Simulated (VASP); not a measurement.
Input of a VASP 6.6.1 run:

File INCAR:

```
SYSTEM = Mo
PREC     = Accurate       ! precision mode
ENCUT    = 520            ! plane-wave cutoff, eV
EDIFF    = 1E-6           ! SCF threshold, eV
ISMEAR   = -1             ! smearing method
SIGMA    = 0.1            ! smearing width, eV
LREAL    = .False.        ! projectors in reciprocal space
LASPH    = .True.         ! aspherical terms in the spheres
NELM     = 100            ! most SCF steps
ALGO     = Normal         ! electronic algorithm
ISIF     = 2              ! what is computed and relaxed
LWAVE    = .False.        ! write WAVECAR
LCHARG   = .False.        ! write CHGCAR
LDIPOL   = .True.       
IDIPOL   = 3            
DIPOL    = 0.5 0.5 0.500
GGA      = PE             ! functional
NBANDS   = 43             ! bands
```

The input KPOINTS:

```
Automatic mesh
0
Gamma
  10 10 1
  0 0 0
```

The input POSCAR:

```
Mo
1.0
    4.4701026757      0.0000000000      0.0000000000
   -2.2350513378      3.8712224747      0.0000000000
    0.0000000000      0.0000000000     19.6498000000
Mo
5
Direct
    0.8333333333      0.1666666667      0.4205312807
    0.1666666667      0.8333333333      0.4571710418
    0.5000000000      0.5000000000      0.4999999854
    0.8333333333      0.1666666667      0.5428289630
    0.1666666667      0.8333333333      0.5794687291
```

Potentials or basis: VASP PAW PBE potentials, release 64 (Mo_sv).

The run is started by

```console
$ cat potpaw_PBE.64/Mo_sv/POTCAR > POTCAR
$ mpirun -np 1 vasp_std > vasp.out
```

Task: Predict the largest force.

Result: 0.069 eV/Å.

Forces in eV/Å, atoms in the order of the input:
```
Mo   0.000  0.000 -0.069
Mo   0.000  0.000 -0.062
Mo   0.000  0.000  0.000
Mo   0.000  0.000  0.062
Mo   0.000  0.000  0.069
```

Time and hardware: the PBE single point behind this (5 atoms in its input) took 6.4 min (wall time) on one MPI rank of Intel Xeon Platinum 8259CL (Skylake/Cascade Lake). The host was shared with other jobs, which can slow a run.
